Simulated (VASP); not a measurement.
# V2Cr in VASP: further runs

The runs below take V2Cr through single point, with PBE.

Program: VASP 6.6.1. These are calculated values, not measurements. Logs are shortened: lines on timing, memory, paths and dates and some standing lists are left out, and cuts for length are marked.

## (1) The cell of the first run

The cell holds a slab with vacuum, 3 atoms: a = 2.997 Å, b = 2.997 Å, c = 18.997 Å, α = 90.00°, β = 90.00°, γ = 90.00°.

## (2) Single point, PBE

INCAR

```
SYSTEM = V2Cr
  PREC = Accurate
  ENCUT = 400
  EDIFF = 1E-6
  ISMEAR = -1
  SIGMA = 0.05
  LREAL = .False.
  LASPH = .True.
  NELM = 120
  ALGO = Normal
  ISIF = 2
  LWAVE = .False.
  LCHARG = .False.
  LDIPOL = .True.
  IDIPOL = 3
  DIPOL = 0.5 0.5 0.500
  GGA = PE
  NBANDS = 26
  GGA_COMPAT = .False.
  NELMDL = -8
```

KPOINTS

```
regular mesh
0
Gamma
  11 11 1
  0 0 0
```

POSCAR

```
V2Cr
1.0
    2.9970992482      0.0000000000      0.0000000000
    0.0000000000      2.9970992482      0.0000000000
    0.0000000000      0.0000000000     18.9971000000
V Cr
2 1
Direct
    0.0000000000      0.0000000000      0.4310457859
    0.0000000000      0.0000000000      0.5689542165
    0.5000000000      0.5000000000      0.4999999976
```

Potentials or basis: VASP PAW PBE potentials, release 64 (V_sv, Cr_pv).

Launch:

```
cat potpaw_PBE.64/V_sv/POTCAR potpaw_PBE.64/Cr_pv/POTCAR > POTCAR
mpirun -np 1 vasp_std > vasp.out
```

OUTCAR:

```text
SYSTEM = V2Cr
   PREC = Accurate
   ENCUT = 400
   EDIFF = 1E-6
   ISMEAR = -1
   LREAL = .False.
   LASPH = .True.
   NELM = 120
   ISIF = 2
   GGA = PE
   NELMDL = -8

 ion  position               nearest neighbor table
   1  0.000  0.000  0.431-   3 2.49   3 2.49   3 2.49   3 2.49   2 2.62
   2  0.000  0.000  0.569-   3 2.49   3 2.49   3 2.49   3 2.49   1 2.62
   3  0.500  0.500  0.500-   1 2.49   1 2.49   1 2.49   1 2.49   2 2.49   2 2.49   2 2.49   2 2.49

  LATTYP: Found a simple tetragonal cell.
 ALAT       =     2.9970992482
 C/A-ratio  =     6.3384954674

  Lattice vectors:

 A1 = (   2.9970992482,   0.0000000000,   0.0000000000)
 A2 = (   0.0000000000,   2.9970992482,   0.0000000000)
 A3 = (   0.0000000000,   0.0000000000,  18.9971000000)

Analysis of symmetry for initial positions (statically):
=====================================================================
 Subroutine PRICEL returns:
 Original cell was already a primitive cell.

 Routine SETGRP: Setting up the symmetry group for a
 simple tetragonal supercell.

 Subroutine GETGRP returns: Found 16 space group operations
 (whereof 16 operations were pure point group operations)
 out of a pool of 16 trial point group operations.

The static configuration has the point symmetry D_4h.

Analysis of symmetry for dynamics (positions and initial velocities):
=====================================================================
 Subroutine PRICEL returns:
 Original cell was already a primitive cell.

 Routine SETGRP: Setting up the symmetry group for a
 simple tetragonal supercell.

 Subroutine GETGRP returns: Found 16 space group operations
 (whereof 16 operations were pure point group operations)
 out of a pool of 16 trial point group operations.

The dynamic configuration has the point symmetry D_4h.

 Subroutine INISYM returns: Found 16 space group operations
 (whereof 16 operations are pure point group operations),
 and found     1 'primitive' translations

----------------------------------------------------------------------------------------

                                     Primitive cell

  volume of cell :     170.6434

  direct lattice vectors                    reciprocal lattice vectors
     2.997099248  0.000000000  0.000000000     0.333655951  0.000000000  0.000000000
     0.000000000  2.997099248  0.000000000     0.000000000  0.333655951  0.000000000
     0.000000000  0.000000000 18.997100000     0.000000000  0.000000000  0.052639613

  length of vectors
     2.997099248  2.997099248 18.997100000     0.333655951  0.333655951  0.052639613

  position of ions in fractional coordinates (direct lattice)
     0.000000000  0.000000000  0.431045786
     0.000000000  0.000000000  0.568954217
     0.500000000  0.500000000  0.499999998

  ion indices of the primitive-cell ions
   primitive index   ion index
                 1           1
                 2           2
                 3           3

----------------------------------------------------------------------------------------

 KPOINTS: regular mesh

Automatic generation of k-mesh.
 Grid dimensions read from file:
 generate k-points for:   11   11    1

 Generating k-lattice:

  Cartesian coordinates                     Fractional coordinates (reciprocal lattice)
     0.030332359  0.000000000  0.000000000     0.090909091  0.000000000  0.000000000
     0.000000000  0.030332359  0.000000000     0.000000000  0.090909091  0.000000000
     0.000000000  0.000000000  0.052639613     0.000000000  0.000000000  1.000000000

  Length of vectors
     0.030332359  0.030332359  0.052639613

  Shift w.r.t. Gamma in fractional coordinates (k-lattice)
     0.000000000  0.000000000  0.000000000

 Subroutine IBZKPT returns following result:
 ===========================================

 Found     21 irreducible k-points:

 Following reciprocal coordinates:
            Coordinates               Weight
  0.000000  0.000000  0.000000      1.000000
  0.090909  0.000000  0.000000      4.000000
  0.181818  0.000000  0.000000      4.000000
  0.272727  0.000000  0.000000      4.000000
  0.363636  0.000000  0.000000      4.000000
  0.454545  0.000000  0.000000      4.000000
[... 13 lines left out ...]
  0.454545  0.363636  0.000000      8.000000
  0.454545  0.454545  0.000000      4.000000
   k-points           NKPTS =     21   k-points in BZ     NKDIM =     21   number of bands    NBANDS=     26
   number of dos      NEDOS =    301   number of ions     NIONS =      3
   total plane-waves  NPLWV =  50400
   dimension x,y,z NGX =    20 NGY =   20 NGZ =  126
   dimension x,y,z NGXF=    40 NGYF=   40 NGZF=  252
   ions per type =               2   1
   NGX,Y,Z   is equivalent  to a cutoff of  11.09, 11.09, 11.03 a.u.
   NGXF,Y,Z  is equivalent  to a cutoff of  22.19, 22.19, 22.05 a.u.
 SYSTEM =  V2Cr
   PREC   = accura    normal or accurate (medium, high low for compatibility)
   ISTART =      0    job   : 0-new  1-cont  2-samecut
   ICHARG =      2    charge: 1-file 2-atom 10-const
   ISPIN  =      1    spin polarized calculation?
   LNONCOLLINEAR =      F non collinear calculations
   LSORBIT =      F    spin-orbit coupling
   LASPH  =      T    aspherical Exc in radial PAW
   ENCUT  =  400.0 eV  29.40 Ry    5.42 a.u.   4.89  4.89 30.98*2*pi/ulx,y,z
   NELM   =    120;   NELMIN=  2; NELMDL= -8     # of ELM steps
   EDIFF  = 0.1E-05   stopping-criterion for ELM
   LREAL  =      F    real-space projection
   EDIFFG = 0.1E-04   stopping-criterion for IOM
   NSW    =      0    number of steps for IOM
   IBRION =     -1    ionic relax: 0-MD 1-quasi-New 2-CG
   NFREE  =      0    steps in history (QN), initial steepest desc. (CG)
   ISIF   =      2    stress and relaxation
   ISYM   =      2    0-nonsym 1-usesym 2-fastsym
   POTIM  = 0.5000    time-step for ionic-motion
   TEBEG  =    0.0;   TEEND  =   0.0 temperature during run
   PSTRESS=    0.0 pullay stress
   NELECT =      38.0000    total number of electrons
   NUPDOWN=      -1.0000    fix difference up-down
   EMIN   =  10.00;   EMAX   =-10.00  energy-range for DOS
   EFERMI =   0.00;   METHOD = LEGACY
   ISMEAR =    -1;   SIGMA  =   0.05  broadening in eV -4-tet -1-fermi 0-gaus
   EFERMI_NEDOS =   21; number of points for ismear=-14 and -15
   IALGO  =     38    algorithm
   IMIX   =      4    mixing-type and parameters
     AMIX     =   0.40;   BMIX     =  1.00
     AMIX_MAG =   1.60;   BMIX_MAG =  1.00
  volume/ion in A,a.u.               =      56.88       383.85
  Fermi-wavevector in a.u.,A,eV,Ry     =   0.992292  1.875160 13.396888  0.984644
  Thomas-Fermi vector in A             =   2.124094
   LORBIT       =      0    0 simple, 1 ext, 2 COOP (PROOUT), +10 PAW based schemes
   GGA     = PE    functional components
   LHFCALC =     F    Hartree Fock is set to
   AEXX    =    0.0000 exact exchange contribution
   IVDW    =     0    specifies the selected vdW correction
   LEPSILON=     F    determine dielectric tensor
   LRPA    =     F    only Hartree local field effects (RPA)
 non-spin polarized calculation
  energy-cutoff  :      400.00
  volume of cell :      170.64
 maximum number of plane-waves:      3118
 NGX is ok and might be reduce to    20
   NGX =  9   NGY =  9   NGZ = 61

 number of electron      38.0000036 magnetization

 dipolmoment           0.000000      0.000000     -0.000000 electrons x Angstroem

 Free energy of the ion-electron system (eV)
  ---------------------------------------------------
  ext. energy  EPLUGINS =         0.00000000
  ---------------------------------------------------
  free energy    TOTEN  =       -24.66822912 eV

  energy without entropy =      -24.64005710  energy(sigma->0) =      -24.65414311

 E-fermi :  -0.3405     XC(G=0):  -4.1889

 val. band max:       -0.3417587712   @ k =   0.0909   0.0909   0.0000
 cond. band min:      -0.3312861334   @ k =   0.0000   0.0000   0.0000
 fundamental gap:      0.0104726377
 Fermi energy:        -0.3404655514

 k-point     1 :       0.0000    0.0000    0.0000
  band No.  band energies     occupation
      1     -64.7845      2.00000
      2     -64.7471      2.00000
      3     -43.2700      2.00000
      4     -43.2700      2.00000
      5     -43.1477      2.00000
      6     -38.8612      2.00000
[... 18 lines left out ...]
     25       0.9777      0.00000
     26       1.4722      0.00000

 k-point     2 :       0.0909    0.0000    0.0000
  band No.  band energies     occupation
      1     -64.7834      2.00000
      2     -64.7458      2.00000
      3     -43.2785      2.00000
      4     -43.2683      2.00000
      5     -43.1484      2.00000
      6     -38.8574      2.00000
[... 18 lines left out ...]
     25       0.8873      0.00000
     26       1.4017      0.00000

 k-point     3 :       0.1818    0.0000    0.0000
  band No.  band energies     occupation
      1     -64.7805      2.00000
      2     -64.7425      2.00000
      3     -43.3015      2.00000
      4     -43.2636      2.00000
      5     -43.1501      2.00000
      6     -38.8471      2.00000
[... 18 lines left out ...]
     25       0.9607      0.00000
     26       1.2589      0.00000

 k-point     4 :       0.2727    0.0000    0.0000
  band No.  band energies     occupation
      1     -64.7768      2.00000
      2     -64.7383      2.00000
      3     -43.3315      2.00000
      4     -43.2576      2.00000
      5     -43.1525      2.00000
      6     -38.8337      2.00000
[... 18 lines left out ...]
     25       0.9435      0.00000
     26       1.1763      0.00000
[... 409 lines left out ...]
      1     -64.7600      2.00000
      2     -64.7217      2.00000
      3     -43.3579      2.00000
      4     -43.3523      2.00000
      5     -43.1351      2.00000
      6     -38.8251      2.00000
[... 18 lines left out ...]
     25       1.2061      0.00000
     26       1.2100      0.00000

 k-point    20 :       0.4545    0.3636    0.0000
  band No.  band energies     occupation
      1     -64.7576      2.00000
      2     -64.7196      2.00000
      3     -43.3740      2.00000
      4     -43.3546      2.00000
      5     -43.1316      2.00000
      6     -38.8260      2.00000
[... 18 lines left out ...]
     25       1.2391      0.00000
     26       1.7568      0.00000

 k-point    21 :       0.4545    0.4545    0.0000
  band No.  band energies     occupation
      1     -64.7551      2.00000
      2     -64.7174      2.00000
      3     -43.3744      2.00000
      4     -43.3735      2.00000
      5     -43.1271      2.00000
      6     -38.8279      2.00000
[... 18 lines left out ...]
     25       1.3520      0.00000
     26       1.7369      0.00000

------------------------ aborting loop because EDIFF is reached ----------------------------------------

 vacuum level on the upper side and lower side of the slab       (xc-potential included)        -0.170        -0.170

  FORCE on cell =-STRESS in cart. coord.  units (eV):
  Direction    XX          YY          ZZ          XY          YZ          ZX
  --------------------------------------------------------------------------------------
  -------------------------------------------------------------------------------------
  Total       -4.7340803     -4.7340803     -2.1124527      0.0000000      0.0000000     -0.0000000
  in kB      -44.4484526    -44.4484526    -19.8338950      0.0000000      0.0000000     -0.0000000
  external PRESSURE =     -36.2436000 kB  Pullay stress =       0.0000000 kB

 VOLUME and BASIS-vectors are now :
 -----------------------------------------------------------------------------
  energy-cutoff  :      400.00
  volume of cell :      170.64
      direct lattice vectors                 reciprocal lattice vectors
     2.997099248  0.000000000  0.000000000     0.333655951  0.000000000  0.000000000
     0.000000000  2.997099248  0.000000000     0.000000000  0.333655951  0.000000000
     0.000000000  0.000000000 18.997100000     0.000000000  0.000000000  0.052639613

 POSITION                                       TOTAL-FORCE (eV/Angst)
 -----------------------------------------------------------------------------------
      0.00000      0.00000      8.18862        -0.000000      0.000000      0.656557
      0.00000      0.00000     10.80848        -0.000000      0.000000     -0.656557
      1.49855      1.49855      9.49855         0.000000     -0.000000     -0.000000
 -----------------------------------------------------------------------------------
    total drift:                               -0.000000      0.000000     -0.000053

  FREE ENERGIE OF THE ION-ELECTRON SYSTEM (eV)
  ---------------------------------------------------
  free  energy   TOTEN  =       -24.6682291239 eV

  energy  without entropy=      -24.6400571004  energy(sigma->0) =      -24.65414311

 vacuum level on the upper side and lower side of the slab         3.233         3.233
```

Run time: 1.8 min. Hardware: 1 thread of Intel Xeon (Emerald Rapids), shared host; peak memory 0.24 GiB.

Results:

```
Free energy            : -24.6682 eV
Largest force          : 0.657 eV/Å
Band gap on the k mesh : zero (bands 19 and 20 overlap by 0.98 eV)
```

Forces in eV/Å, atoms in the order of the input:
```
V    0.000  0.000  0.657
V    0.000  0.000 -0.657
Cr   0.000  0.000  0.000
```

Levels at points of the mesh, in eV from the Fermi level:
```csv
k point,band 17,band 18,band 19,band 20,band 21,band 22
"(0.00, 0.00, 0.00)",-0.70,-0.35,-0.35,-0.27,0.01,0.14
```

Caveat: the run has no spin polarisation. Spin polarisation is off, so any magnetic state and its effect on volume and gap are missing.

[end of part 1 of 2]
